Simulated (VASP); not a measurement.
# NbC (Fm-3m) in VASP: elastic constants with PBEsol

Aim: the elastic constants of NbC with PBEsol.

All numbers are computed with VASP 6.6.1; they aren't measurements. Logs are shortened: lines on timing, memory, paths and dates and some standing lists are left out, and cuts for length are marked.

### 1 The cell of the first run

The structure is cubic, space group Fm-3m (No. 225). The conventional cell has a = 4.419 Å, b = 4.419 Å, c = 4.419 Å, α = 90.00°, β = 90.00°, γ = 90.00°. Nb (site symmetry m-3m) has 6 C at 2.21 Å within 2.9 Å. Within 2.9 Å of C (site symmetry m-3m) lie 6 Nb at 2.21 Å.

### 2 Elastic constants, PBEsol

File INCAR:

```
SYSTEM = NbC
  ALGO = Normal
  EDIFF = 1E-8
  ENCUT = 600
  GGA = PS
  GGA_COMPAT = .False.
  IBRION = 6
  ISIF = 3
  ISMEAR = -1
  LASPH = .True.
  LCHARG = .False.
  LREAL = .False.
  LWAVE = .False.
  NELM = 120
  NFREE = 2
  NSW = 1
  POTIM = 0.015
  PREC = Accurate
  SIGMA = 0.05
```

File KPOINTS:

```
k-points
0
Gamma
  18 18 18
  0 0 0
```

File POSCAR:

```
NbC
1.0
    0.0000000000      2.2095778205      2.2095778205
    2.2095778205      0.0000000000      2.2095778205
    2.2095778205      2.2095778205      0.0000000000
Nb C
1 1
Direct
    0.0000000000      0.0000000000      0.0000000000
    0.5000000000      0.5000000000      0.5000000000
```

Potentials or basis: VASP PAW PBE potentials, release 64 (Nb_sv, C).

Run with:

```
$ cat potpaw_PBE.64/Nb_sv/POTCAR potpaw_PBE.64/C/POTCAR > POTCAR
$ mpirun -np 1 vasp_std > vasp.out
```

OUTCAR:

```text
SYSTEM = NbC
   EDIFF = 1E-8
   ENCUT = 600
   GGA = PS
   IBRION = 6
   ISIF = 3
   ISMEAR = -1
   LASPH = .True.
   LREAL = .False.
   NELM = 120
   NFREE = 2
   NSW = 1
   POTIM = 0.015
   PREC = Accurate

 ion  position               nearest neighbor table
   1  0.000  0.000  0.000-   2 2.21   2 2.21   2 2.21   2 2.21   2 2.21   2 2.21
   2  0.500  0.500  0.500-   1 2.21   1 2.21   1 2.21   1 2.21   1 2.21   1 2.21

  LATTYP: Found a face centered cubic cell.
 ALAT       =     4.4191556410

  Lattice vectors:

 A1 = (   0.0000000000,   2.2095778205,   2.2095778205)
 A2 = (   2.2095778205,   0.0000000000,   2.2095778205)
 A3 = (   2.2095778205,   2.2095778205,   0.0000000000)

Analysis of symmetry for initial positions (statically):
=====================================================================
 Subroutine PRICEL returns:
 Original cell was already a primitive cell.

 Routine SETGRP: Setting up the symmetry group for a
 face centered cubic supercell.

 Subroutine GETGRP returns: Found 48 space group operations
 (whereof 48 operations were pure point group operations)
 out of a pool of 48 trial point group operations.

The static configuration has the point symmetry O_h .

Analysis of symmetry for dynamics (positions and initial velocities):
=====================================================================
 Subroutine PRICEL returns:
 Original cell was already a primitive cell.

 Routine SETGRP: Setting up the symmetry group for a
 face centered cubic supercell.

 Subroutine GETGRP returns: Found 48 space group operations
 (whereof 48 operations were pure point group operations)
 out of a pool of 48 trial point group operations.

The dynamic configuration has the point symmetry O_h .

 Subroutine INISYM returns: Found 48 space group operations
 (whereof 48 operations are pure point group operations),
 and found     1 'primitive' translations

----------------------------------------------------------------------------------------

                                     Primitive cell

  volume of cell :      21.5754

  direct lattice vectors                    reciprocal lattice vectors
     0.000000000  2.209577820  2.209577820    -0.226287572  0.226287572  0.226287572
     2.209577820  0.000000000  2.209577820     0.226287572 -0.226287572  0.226287572
     2.209577820  2.209577820  0.000000000     0.226287572  0.226287572 -0.226287572

  length of vectors
     3.124814921  3.124814921  3.124814921     0.391941572  0.391941572  0.391941572

  position of ions in fractional coordinates (direct lattice)
     0.000000000  0.000000000  0.000000000
     0.500000000  0.500000000  0.500000000

  ion indices of the primitive-cell ions
   primitive index   ion index
                 1           1
                 2           2

----------------------------------------------------------------------------------------

 KPOINTS: k-points

Automatic generation of k-mesh.
 Grid dimensions read from file:
 generate k-points for:   18   18   18

 Generating k-lattice:

  Cartesian coordinates                     Fractional coordinates (reciprocal lattice)
    -0.012571532  0.012571532  0.012571532     0.055555556  0.000000000  0.000000000
     0.012571532 -0.012571532  0.012571532     0.000000000  0.055555556  0.000000000
     0.012571532  0.012571532 -0.012571532     0.000000000  0.000000000  0.055555556

  Length of vectors
[... 106 lines left out ...]
------------------------ aborting loop because EDIFF is reached ----------------------------------------

  FORCE on cell =-STRESS in cart. coord.  units (eV):
  Direction    XX          YY          ZZ          XY          YZ          ZX
  --------------------------------------------------------------------------------------
  -------------------------------------------------------------------------------------
  Total        0.8690884      0.8690884      0.8690884      0.0000000     -0.0000000      0.0000000
  in kB       64.5381674     64.5381674     64.5381674      0.0000000     -0.0000000      0.0000000
  external PRESSURE =      64.5381674 kB  Pullay stress =       0.0000000 kB
[... 89 lines left out ...]
  FREE ENERGIE OF THE ION-ELECTRON SYSTEM (eV)
  ---------------------------------------------------
  free  energy   TOTEN  =       -21.8266008421 eV

  energy  without entropy=      -21.8202971501  energy(sigma->0) =      -21.82344900

[... ionic steps 4 to 14 ...]

--------------------------------------- Ionic step       15  -------------------------------------------

 number of electron      17.0000000 magnetization

------------------------ aborting loop because EDIFF is reached ----------------------------------------
[... 67 lines left out ...]
--------------------------------------- Ionic step       17  -------------------------------------------

 number of electron      17.0000000 magnetization

 Free energy of the ion-electron system (eV)
  ---------------------------------------------------
  ext. energy  EPLUGINS =         0.00000000
  ---------------------------------------------------
  free energy    TOTEN  =       -21.85034666 eV

  energy without entropy =      -21.84366293  energy(sigma->0) =      -21.84700480

 E-fermi :  12.9814     XC(G=0): -13.4048

 val. band max:       12.9702817701   @ k =  -0.4444   0.2778   0.0000
 cond. band min:      13.0221423751   @ k =   0.4444   0.1667   0.0000
 fundamental gap:      0.0518606050
 Fermi energy:        12.9813785163

 k-point     1 :       0.0000    0.0000    0.0000
  band No.  band energies     occupation
      1     -42.6051      2.00000
      2     -18.3141      2.00000
      3     -18.3137      2.00000
      4     -18.3137      2.00000
      5      -0.6422      2.00000
      6      11.5671      2.00000
      7      11.5671      2.00000
      8      11.5765      2.00000
      9      12.7002      1.99281
     10      12.7431      1.98312
     11      12.7431      1.98312
     12      13.3475      0.00132
[... 331 lines left out ...]
 k-point    24 :      -0.2222    0.0556    0.0000
  band No.  band energies     occupation
      1     -42.5434      2.00000
      2     -18.7879      2.00000
      3     -18.3923      2.00000
      4     -18.3451      2.00000
      5       0.8112      2.00000
      6       8.2092      2.00000
      7       8.9253      2.00000
      8       9.2648      2.00000
      9      12.8038      1.94424
     10      13.4463      0.00018
     11      14.3338      0.00000
     12      17.5797      0.00000

 [... further k-points ...]
[... 5 lines left out ...]
  --------------------------------------------------------------------------------------
  -------------------------------------------------------------------------------------
  Total        0.8824849      0.8688742      0.8688742      0.0000000      0.0000000      0.0000000
  in kB       65.5329876     64.5222635     64.5222635      0.0000000      0.0000000      0.0000000
  external PRESSURE =      64.8591715 kB  Pullay stress =       0.0000000 kB
[... 17 lines left out ...]
  FREE ENERGIE OF THE ION-ELECTRON SYSTEM (eV)
  ---------------------------------------------------
  free  energy   TOTEN  =       -21.8503466629 eV

  energy  without entropy=      -21.8436629333  energy(sigma->0) =      -21.84700480

 INTERNAL STRAIN TENSORS FROM STRAINED CELLS
 ============================================

 INTERNAL STRAIN TENSOR FOR ION    1 for displacements in x,y,z  (eV/Angst):
          X           Y           Z          XY          YZ          ZX
  --------------------------------------------------------------------------------
  x     0.00000    -0.00000    -0.00000     0.00000    -0.00000    -0.00000
  y     0.00000     0.00000     0.00000     0.00000     0.00000     0.00000
  z     0.00000     0.00000     0.00000     0.00000     0.00000     0.00000

 INTERNAL STRAIN TENSORS FROM DISPLACED ATOMS
 ============================================

 INTERNAL STRAIN TENSOR FOR ION    1 for displacements in x,y,z  (eV/Angst):
          X           Y           Z          XY          YZ          ZX
  --------------------------------------------------------------------------------
  x     0.00000     0.00000     0.00000     0.00000     0.00000     0.00000
  y     0.00000     0.00000     0.00000     0.00000     0.00000     0.00000
  z     0.00000     0.00000     0.00000     0.00000     0.00000     0.00000

 INTERNAL STRAIN TENSOR FOR ION    2 for displacements in x,y,z  (eV/Angst):
          X           Y           Z          XY          YZ          ZX
  --------------------------------------------------------------------------------
  x     0.00000     0.00000     0.00000     0.00000     0.00000     0.00000
  y     0.00000     0.00000     0.00000     0.00000     0.00000     0.00000
  z     0.00000     0.00000     0.00000     0.00000     0.00000     0.00000

 Eigenvectors and eigenvalues of the dynamical matrix
 ----------------------------------------------------

   1 f  =   16.875812 THz   106.033856 2PiTHz  562.916505 cm-1    69.792720 meV
             X         Y         Z           dx          dy          dz
      0.000000  0.000000  0.000000     0.000000   -0.338393   -0.000000
      2.209578  2.209578  2.209578     0.000000    0.941005   -0.000000
[... 21 lines left out ...]
   6 f/i=    0.000884 THz     0.005556 2PiTHz    0.029495 cm-1     0.003657 meV
             X         Y         Z           dx          dy          dz
      0.000000  0.000000  0.000000    -0.379279    0.518121    0.687886
      2.209578  2.209578  2.209578    -0.136392    0.186321    0.247370

--------------------------------------------------------------------------------------------------------

 ELASTIC MODULI CONTR FROM IONIC RELAXATION (kBar)
 Direction    XX          YY          ZZ          XY          YZ          ZX
 --------------------------------------------------------------------------------
 XX           0.0000      0.0000      0.0000      0.0000      0.0000      0.0000
 YY           0.0000      0.0000      0.0000      0.0000      0.0000      0.0000
 ZZ           0.0000      0.0000      0.0000      0.0000      0.0000      0.0000
 XY           0.0000      0.0000      0.0000      0.0000      0.0000      0.0000
 YZ           0.0000      0.0000      0.0000      0.0000      0.0000      0.0000
 ZX           0.0000      0.0000      0.0000      0.0000      0.0000      0.0000
 --------------------------------------------------------------------------------

 TOTAL ELASTIC MODULI (kBar)
 Direction    XX          YY          ZZ          XY          YZ          ZX
 --------------------------------------------------------------------------------
 XX        7554.3582   1333.9836   1333.9836     -0.0000     -0.0000      0.0000
 YY        1333.9836   7554.3582   1333.9836     -0.0000      0.0000     -0.0000
 ZZ        1333.9836   1333.9836   7554.3582     -0.0000     -0.0000      0.0000
 XY          -0.0000     -0.0000     -0.0000   1738.1969     -0.0000      0.0000
 YZ          -0.0000      0.0000     -0.0000     -0.0000   1738.1969      0.0000
 ZX           0.0000     -0.0000      0.0000      0.0000      0.0000   1738.1969
 --------------------------------------------------------------------------------
```

It took 87 min on 1 thread of Oxide Virtual Turin-like, shared host; peak memory 0.89 GiB.

Results:

* Elastic constants C11, C12, C44: 762, 140, 174 GPa
* Voigt bulk modulus: 347 GPa
* Highest phonon frequency at Γ: 563 cm⁻¹

Phonon frequencies in cm⁻¹ (negative: imaginary):
| q point | frequencies |
| --- | --- |
| (0.000, 0.000, 0.000) | 0 0 0 563 563 563 |

Elastic tensor in Voigt notation (GPa, in the Cartesian axes of the cell as first typed):
```
762 140 140   0   0   0
140 762 140   0   0   0
140 140 762   0   0   0
  0   0   0 174   0   0
  0   0   0   0 174   0
  0   0   0   0   0 174
```

Clamped-ion elastic tensor (GPa):
```
762 140 140   0   0   0
140 762 140   0   0   0
140 140 762   0   0   0
  0   0   0 174   0   0
  0   0   0   0 174   0
  0   0   0   0   0 174
```

Pressure term: the cell is under a pressure of 6.5 GPa, the mean of the first three numbers on the first "in kB" line of OUTCAR. By the convention of its IBRION = 6 tables, VASP leaves the pressure out of the nine constants of the upper-left block (C11, C12, …, C33). The slopes of stress against strain, which give the moduli and decide stability, include it. So 6.5 GPa was added to those nine, and the others, such as C44, are unchanged. That makes C11 762 GPa in place of 755, and the Voigt bulk modulus 347 GPa in place of 341. The table in the OUTCAR excerpt is as VASP printed it.

Caveat: the cell is under stress, which shifts elastic constants; the PAW data sets were made with another functional, which shifts forces and pressure a little.
